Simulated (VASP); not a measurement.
# Si (a cell with a defect) in VASP: single point with PBE+D3(BJ)

Aim: the single point of Si (a cell with a defect) with PBE+D3(BJ).

Program: VASP 6.6.1. These are calculated values, not measurements. Logs are shortened: lines on timing, memory, paths and dates and some standing lists are left out, and cuts for length are marked.

## (1) The cell of the first run

The cell holds a defect, 17 atoms: a = 7.679 Å, b = 7.679 Å, c = 7.679 Å, α = 60.00°, β = 60.00°, γ = 60.00°.

## (2) Single point, PBE+D3(BJ)

INCAR reads:

```
ALGO = Normal
EDIFF = 1E-6
ENCUT = 400
GGA = PE
GGA_COMPAT = False
ISIF = 2
ISMEAR = 0
IVDW = 12
LASPH = True
LCHARG = False
LREAL = False
LWAVE = False
NBANDS = 48
NELM = 120
PREC = Accurate
SIGMA = 0.02
```

KPOINTS reads:

```
k-points
0
Gamma
  2 2 2
```

POSCAR reads:

```
Si
1.0
    0.0000000000      5.4300000000      5.4300000000
    5.4300000000      0.0000000000      5.4300000000
    5.4300000000      5.4300000000      0.0000000000
Si
17
Direct
   -0.0087090239      0.0000057090      0.0091088398
    0.1166912523      0.1238649171      0.1390218232
    0.0039257827      0.0076082873      0.5073909761
    0.1242061694      0.1311947514      0.6318732044
   -0.0104405157      0.5057701657      0.0058443831
    0.1175817680      0.6275451197      0.1284692449
   -0.0076509208      0.5085592081      0.5009310313
    0.1179466851      0.6391312155      0.6239877532
    0.4990907919     -0.0026896869      0.0053959484
    0.6188722836      0.1274441068      0.1277503683
    0.5018574586      0.0002307551      0.5001694291
    0.6351558011      0.1238747698      0.6229250460
    0.4912871087      0.5010860037      0.0011515654
    0.6172265193      0.6251219153      0.1247088398
    0.4999753223      0.5060290976      0.4968197053
    0.6198671271      0.6277450276      0.6275052486
    0.2548674033      0.2584893186      0.7586311234
```

Potentials or basis: VASP PAW PBE potentials, release 64 (Si).

Launch:

```bash
cat potpaw_PBE.64/Si/POTCAR > POTCAR
mpirun -np 1 vasp_std > vasp.out
```

OUTCAR:

```text
EDIFF = 1E-6
   ENCUT = 400
   GGA = PE
   ISIF = 2
   ISMEAR = 0
   IVDW = 12
   LASPH = True
   LREAL = False
   NELM = 120
   PREC = Accurate
 IVDW          = 12

 ion  position               nearest neighbor table
   1  0.991  0.000  0.009-  10 2.34   6 2.34   4 2.37   2 2.38  17 2.84
   2  0.117  0.124  0.139-   3 2.31   1 2.38  17 2.39   5 2.39   9 2.40
   3  0.004  0.008  0.507-   4 2.31   2 2.31   8 2.31  12 2.31
   4  0.124  0.131  0.632-   3 2.31   1 2.37   7 2.37  11 2.37  17 2.41
   5  0.990  0.506  0.006-   6 2.34  14 2.34   8 2.39   2 2.39  17 2.69
   6  0.118  0.628  0.128-   5 2.34   1 2.34   7 2.34  13 2.34
   7  0.992  0.509  0.501-   6 2.34  16 2.34   4 2.37   8 2.38  17 2.83
   8  0.118  0.639  0.624-   3 2.31   7 2.38  17 2.39   5 2.39  15 2.40
   9  0.499  0.997  0.005-  10 2.33  14 2.33   2 2.40  12 2.40  17 2.67
  10  0.619  0.127  0.128-   9 2.33   1 2.34  11 2.34  13 2.34
  11  0.502  0.000  0.500-  10 2.34  16 2.34   4 2.37  12 2.38  17 2.81
  12  0.635  0.124  0.623-   3 2.31  11 2.38  17 2.39  15 2.40   9 2.40
  13  0.491  0.501  0.001-  14 2.34  10 2.34  16 2.34   6 2.34
  14  0.617  0.625  0.125-  15 2.33   9 2.33   5 2.34  13 2.34
  15  0.500  0.506  0.497-  14 2.33  16 2.33   8 2.40  12 2.40  17 2.68
  16  0.620  0.628  0.628-  15 2.33   7 2.34  11 2.34  13 2.34
  17  0.255  0.258  0.759-  12 2.39   2 2.39   8 2.39   4 2.41   9 2.67  15 2.68   5 2.69  11 2.81
                             7 2.83   1 2.84

  LATTYP: Found a face centered cubic cell.
 ALAT       =    10.8600000000

  Lattice vectors:

 A1 = (   0.0000000000,   5.4300000000,   5.4300000000)
 A2 = (   5.4300000000,   0.0000000000,   5.4300000000)
 A3 = (   5.4300000000,   5.4300000000,   0.0000000000)

Analysis of symmetry for initial positions (statically):
=====================================================================
 Subroutine PRICEL returns:
 Original cell was already a primitive cell.

 Routine SETGRP: Setting up the symmetry group for a
 face centered cubic supercell.

 Subroutine GETGRP returns: Found  1 space group operations
 (whereof  1 operations were pure point group operations)
 out of a pool of 48 trial point group operations.

The static configuration has the point symmetry C_1 .

Analysis of symmetry for dynamics (positions and initial velocities):
=====================================================================
 Subroutine PRICEL returns:
 Original cell was already a primitive cell.

 Routine SETGRP: Setting up the symmetry group for a
 face centered cubic supercell.

 Subroutine GETGRP returns: Found  1 space group operations
 (whereof  1 operations were pure point group operations)
 out of a pool of 48 trial point group operations.

The dynamic configuration has the point symmetry C_1 .

 Subroutine INISYM returns: Found  1 space group operations
 (whereof  1 operations are pure point group operations),
 and found     1 'primitive' translations

----------------------------------------------------------------------------------------

                                     Primitive cell

  volume of cell :     320.2060

  direct lattice vectors                    reciprocal lattice vectors
     0.000000000  5.430000000  5.430000000    -0.092081031  0.092081031  0.092081031
     5.430000000  0.000000000  5.430000000     0.092081031 -0.092081031  0.092081031
     5.430000000  5.430000000  0.000000000     0.092081031  0.092081031 -0.092081031

  length of vectors
     7.679179644  7.679179644  7.679179644     0.159489025  0.159489025  0.159489025

  position of ions in fractional coordinates (direct lattice)
     0.991290976  0.000005709  0.009108840
     0.116691252  0.123864917  0.139021823
     0.003925783  0.007608287  0.507390976
     0.124206169  0.131194751  0.631873204
     0.989559484  0.505770166  0.005844383
     0.117581768  0.627545120  0.128469245
[... 9 lines left out ...]
     0.619867127  0.627745028  0.627505249
     0.254867403  0.258489319  0.758631123

  ion indices of the primitive-cell ions
   primitive index   ion index
                 1           1
                 2           2
                 3           3
                 4           4
                 5           5
                 6           6
[... 9 lines left out ...]
                16          16
                17          17

----------------------------------------------------------------------------------------

 KPOINTS: k-points

Automatic generation of k-mesh.
 Grid dimensions read from file:
 generate k-points for:    2    2    2

 Generating k-lattice:

  Cartesian coordinates                     Fractional coordinates (reciprocal lattice)
    -0.046040516  0.046040516  0.046040516     0.500000000  0.000000000  0.000000000
     0.046040516 -0.046040516  0.046040516     0.000000000  0.500000000  0.000000000
     0.046040516  0.046040516 -0.046040516     0.000000000  0.000000000  0.500000000

  Length of vectors
     0.079744512  0.079744512  0.079744512

  Shift w.r.t. Gamma in fractional coordinates (k-lattice)
     0.000000000  0.000000000  0.000000000

 Subroutine IBZKPT returns following result:
 ===========================================

 Found      8 irreducible k-points:

 Following reciprocal coordinates:
            Coordinates               Weight
  0.000000  0.000000  0.000000      1.000000
  0.500000  0.000000  0.000000      1.000000
  0.000000  0.500000  0.000000      1.000000
  0.000000  0.000000  0.500000      1.000000
  0.500000  0.500000  0.500000      1.000000
  0.500000  0.500000  0.000000      1.000000
  0.000000  0.500000  0.500000      1.000000
  0.500000  0.000000  0.500000      1.000000
   k-points           NKPTS =      8   k-points in BZ     NKDIM =      8   number of bands    NBANDS=     48
   number of dos      NEDOS =    301   number of ions     NIONS =     17
   total plane-waves  NPLWV = 125000
   dimension x,y,z NGX =    50 NGY =   50 NGZ =   50
   dimension x,y,z NGXF=   100 NGYF=  100 NGZF=  100
   ions per type =              17
   NGX,Y,Z   is equivalent  to a cutoff of  10.82, 10.82, 10.82 a.u.
   NGXF,Y,Z  is equivalent  to a cutoff of  21.65, 21.65, 21.65 a.u.
 SYSTEM =  unknown system
   PREC   = accura    normal or accurate (medium, high low for compatibility)
   ISTART =      0    job   : 0-new  1-cont  2-samecut
   ICHARG =      2    charge: 1-file 2-atom 10-const
   ISPIN  =      1    spin polarized calculation?
   LNONCOLLINEAR =      F non collinear calculations
   LSORBIT =      F    spin-orbit coupling
   LASPH  =      T    aspherical Exc in radial PAW
   ENCUT  =  400.0 eV  29.40 Ry    5.42 a.u.  12.52 12.52 12.52*2*pi/ulx,y,z
   NELM   =    120;   NELMIN=  2; NELMDL= -5     # of ELM steps
   EDIFF  = 0.1E-05   stopping-criterion for ELM
   LREAL  =      F    real-space projection
   EDIFFG = 0.1E-04   stopping-criterion for IOM
   NSW    =      0    number of steps for IOM
   IBRION =     -1    ionic relax: 0-MD 1-quasi-New 2-CG
   NFREE  =      0    steps in history (QN), initial steepest desc. (CG)
   ISIF   =      2    stress and relaxation
   ISYM   =      2    0-nonsym 1-usesym 2-fastsym
   POTIM  = 0.5000    time-step for ionic-motion
   TEBEG  =    0.0;   TEEND  =   0.0 temperature during run
   PSTRESS=    0.0 pullay stress
   NELECT =      68.0000    total number of electrons
   NUPDOWN=      -1.0000    fix difference up-down
   EMIN   =  10.00;   EMAX   =-10.00  energy-range for DOS
   EFERMI =   0.00;   METHOD = LEGACY
   ISMEAR =     0;   SIGMA  =   0.02  broadening in eV -4-tet -1-fermi 0-gaus
   EFERMI_NEDOS =   21; number of points for ismear=-14 and -15
   IALGO  =     38    algorithm
   IMIX   =      4    mixing-type and parameters
     AMIX     =   0.40;   BMIX     =  1.00
     AMIX_MAG =   1.60;   BMIX_MAG =  1.00
  volume/ion in A,a.u.               =      18.84       127.11
  Fermi-wavevector in a.u.,A,eV,Ry     =   0.976715  1.845724 12.979587  0.953973
  Thomas-Fermi vector in A             =   2.107356
   LORBIT       =      0    0 simple, 1 ext, 2 COOP (PROOUT), +10 PAW based schemes
   GGA     = PE    functional components
   LHFCALC =     F    Hartree Fock is set to
   AEXX    =    0.0000 exact exchange contribution
   IVDW    =    12    specifies the selected vdW correction
   LEPSILON=     F    determine dielectric tensor
   LRPA    =     F    only Hartree local field effects (RPA)
 non-spin polarized calculation
 Gauss-broadening in eV      SIGMA  =   0.02
  energy-cutoff  :      400.00
  volume of cell :      320.21
 maximum number of plane-waves:      5817
   NGX = 25   NGY = 25   NGZ = 25

 number of electron      68.0000002 magnetization

 Free energy of the ion-electron system (eV)
  ---------------------------------------------------
  ext. energy  EPLUGINS =         0.00000000
  ---------------------------------------------------
  free energy    TOTEN  =       -87.96055901 eV

  energy without entropy =      -87.95672110  energy(sigma->0) =      -87.95864005

 E-fermi :   6.9156     XC(G=0):  -9.6756

 val. band max:        6.7167661758   @ k =   0.0000   0.0000   0.0000
 cond. band min:       6.9202726870   @ k =   0.5000   0.5000   0.0000
 fundamental gap:      0.2035065112
 Fermi energy:         6.9156444925

 k-point     1 :       0.0000    0.0000    0.0000
  band No.  band energies     occupation
      1      -6.3160      2.00000
      2      -3.7854      2.00000
      3      -3.6363      2.00000
      4      -3.6328      2.00000
      5      -3.5941      2.00000
      6      -2.7999      2.00000
[... 38 lines left out ...]
     45       8.1581      0.00000
     46       9.0094      0.00000

 k-point     2 :       0.5000    0.0000    0.0000
  band No.  band energies     occupation
      1      -5.9101      2.00000
      2      -4.9614      2.00000
      3      -3.5846      2.00000
      4      -3.4397      2.00000
      5      -3.3889      2.00000
      6      -2.9548      2.00000
[... 286 lines left out ...]
 k-point     8 :       0.5000    0.0000    0.5000
  band No.  band energies     occupation
      1      -5.7801      2.00000
      2      -4.7228      2.00000
      3      -3.9887      2.00000
      4      -3.8822      2.00000
      5      -3.8655      2.00000
      6      -3.6303      2.00000
[... 38 lines left out ...]
     45      10.1105      0.00000
     46      10.1895      0.00000
 [bands above 46 left out]

------------------------ aborting loop because EDIFF is reached ----------------------------------------

 Edisp (eV)   -5.64348

 E8    (eV) :    -2.3346

  FORCE on cell =-STRESS in cart. coord.  units (eV):
  Direction    XX          YY          ZZ          XY          YZ          ZX
  --------------------------------------------------------------------------------------
  -------------------------------------------------------------------------------------
  Total       4.64494     4.72964     4.59834    -0.03566    -0.08705    -0.05240
  in kB      23.24133    23.66515    23.00820    -0.17844    -0.43557    -0.26220
  external pressure =       23.30 kB  Pullay stress =        0.00 kB

 VOLUME and BASIS-vectors are now :
 -----------------------------------------------------------------------------
  energy-cutoff  :      400.00
  volume of cell :      320.21
      direct lattice vectors                 reciprocal lattice vectors
     0.000000000  5.430000000  5.430000000    -0.092081031  0.092081031  0.092081031
     5.430000000  0.000000000  5.430000000     0.092081031 -0.092081031  0.092081031
     5.430000000  5.430000000  0.000000000     0.092081031  0.092081031 -0.092081031

 POSITION                                       TOTAL-FORCE (eV/Angst)
 -----------------------------------------------------------------------------------
      0.04949      5.43217      5.38274        -0.006200      0.004827      0.024192
      1.42747      1.38852      1.30622        -0.002054     -0.008256      0.039217
      2.79645      2.77645      0.06263        -0.024795     -0.035502     -0.038611
      4.14346      4.10551      1.38683        -0.038804     -0.037143     -0.037726
      2.77807      5.40504      8.11964         0.010809      0.015973      0.012275
      4.10516      1.33606      4.04604         0.005645      0.009599      0.016996
[... 9 lines left out ...]
      6.81601      6.77323      6.77453         0.008521      0.009426      0.012725
      5.52296      5.50330      2.78753        -0.054492     -0.066926     -0.063662
 -----------------------------------------------------------------------------------
    total drift:                                0.000104     -0.000108     -0.000044

  FREE ENERGIE OF THE ION-ELECTRON SYSTEM (eV)
  ---------------------------------------------------
  free  energy   TOTEN  =       -93.6040387655 eV

  energy  without entropy=      -93.6002008546  energy(sigma->0) =      -93.60211981
```

Run time: 3.7 min. Hardware: 1 thread of Intel Xeon 8481C, shared host; peak memory 0.34 GiB.

What came out:

| Item | Value |
| --- | --- |
| Free energy | -93.6040 eV |
| Pressure | 2.3 GPa |
| Largest force | 0.107 eV/Å |
| Band gap on the k mesh | zero (bands 34 and 35 overlap by 0.22 eV) |
| Dispersion energy per atom | -0.332 eV |

Forces on the atoms (eV/Å):
```
Si  -0.006  0.005  0.024
Si  -0.002 -0.008  0.039
Si  -0.025 -0.036 -0.039
Si  -0.039 -0.037 -0.038
Si   0.011  0.016  0.012
Si   0.006  0.010  0.017
Si  -0.008  0.011  0.003
Si  -0.002  0.034 -0.016
Si   0.014  0.012  0.006
Si   0.006  0.018  0.014
Si   0.010 -0.005 -0.004
Si   0.041 -0.017 -0.024
Si   0.014  0.021  0.022
Si   0.015  0.024  0.024
Si   0.012  0.007  0.007
Si   0.009  0.009  0.013
Si  -0.054 -0.067 -0.064
```

Caveat: the k points lie up to 0.50 Å⁻¹ apart.

The gap in the log of VASP goes by the Fermi energy; the results here count the filled bands.